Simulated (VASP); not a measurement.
TiPb7S8: single point with PBEsol+U

The system is TiPb7S8.

```
Ti Pb S
1.0
     0.00000    5.92370    5.92370
     5.92370    0.00000    5.92370
     5.92370    5.92370    0.00000
Ti Pb S
1 7 8
Direct
  0.00000 0.00000 0.00000
  0.00000 0.00000 0.50000
  0.00000 0.50000 0.00000
  0.00000 0.50000 0.50000
  0.50000 0.00000 0.00000
  0.50000 0.00000 0.50000
  0.50000 0.50000 0.00000
  0.50000 0.50000 0.50000
  0.25000 0.25000 0.25000
  0.23591 0.23591 0.76409
  0.23591 0.76409 0.23591
  0.23591 0.76409 0.76409
  0.76409 0.23591 0.23591
  0.76409 0.23591 0.76409
  0.76409 0.76409 0.23591
  0.75000 0.75000 0.75000
```

| Property | Result |
| --- | --- |
| Program | VASP 6.6.1 |
| Task | single point |
| Functional | PBEsol |
| Potentials or basis | VASP PAW PBE potentials, release 64 (Ti_sv, Pb_d, S) |
| Cutoff | 520 eV |
| k mesh | 3 × 3 × 3 |
| Occupations | gaussian, width 0.05 eV |
| Spin | collinear spin |
| Starting moments | [2.0, 0.0, 0.0, 0.0, 0.0, 0.0, 0.0, 0.0, 0.0, 0.0, 0.0, 0.0, 0.0, 0.0, 0.0, 0.0] μB |
| Hubbard terms | Ti d U = 3.0 eV |
| Dipole correction | no |
| Further INCAR settings | LREAL = Auto; ALGO = Normal; EDIFF = 1e-07; NBANDS = 97 |

```yaml
Pressure: -3.2 GPa
Largest_force: 0.131 eV/Å
Net_moment: -1.74 μB per cell
Site_moments: Ti -1.51; Pb +0.00, -0.00 (each value once); S +0.00, +0.02 (each value once) μB
Valence_electrons_inside_the_program's_atomic_spheres: Ti 9.97; Pb 11.83, 11.75 (each value once); S 3.65
```

Forces on the atoms (eV/Å):
```
Ti   0.000  0.000  0.000
Pb   0.000  0.000  0.000
Pb   0.000  0.000  0.000
Pb   0.000  0.000  0.000
Pb   0.000  0.000  0.000
Pb   0.000  0.000  0.000
Pb   0.000  0.000  0.000
Pb   0.000  0.000  0.000
S    0.000  0.000  0.000
S    0.000  0.000 -0.131
S    0.000 -0.131  0.000
S    0.131  0.000  0.000
S   -0.131  0.000  0.000
S    0.000  0.131  0.000
S    0.000  0.000  0.131
S    0.000  0.000  0.000
```

Levels at points of the mesh, in eV from the Fermi level:
Spin up:
| k point | band 74 | band 75 | band 76 | band 77 | band 78 | band 79 | band 80 | band 81 | band 82 | band 83 |
| --- | --- | --- | --- | --- | --- | --- | --- | --- | --- | --- |
| (0.00, 0.00, 0.00) | -2.26 | -2.26 | -0.66 | -0.66 | -0.66 | -0.21 | -0.03 | -0.03 | -0.03 | 1.43 |
Spin down:
| k point | band 76 | band 77 | band 78 | band 79 | band 80 | band 81 | band 82 | band 83 | band 84 | band 85 |
| --- | --- | --- | --- | --- | --- | --- | --- | --- | --- | --- |
| (0.00, 0.00, 0.00) | -0.99 | -0.99 | -0.99 | -0.22 | -0.06 | -0.06 | -0.06 | 0.34 | 0.34 | 0.34 |

Eigenvalues of the final occupation matrices:
| site | spin | trace | eigenvalues |
| --- | --- | --- | --- |
| site 1 d | 1 | 0.18 | 0.02 0.02 0.02 0.06 0.06 |
| site 1 d | 2 | 1.67 | 0.09 0.09 0.50 0.50 0.50 |

Run time: 42 min on 1 thread of AMD EPYC (Zen 4), with other jobs on the host, peak memory 0.88 GiB.

Caveat: the cell stands under tension; the PAW data sets were made with another functional, which shifts forces and pressure a little; spin-orbit coupling is left out, which moves the levels of the heavy elements.
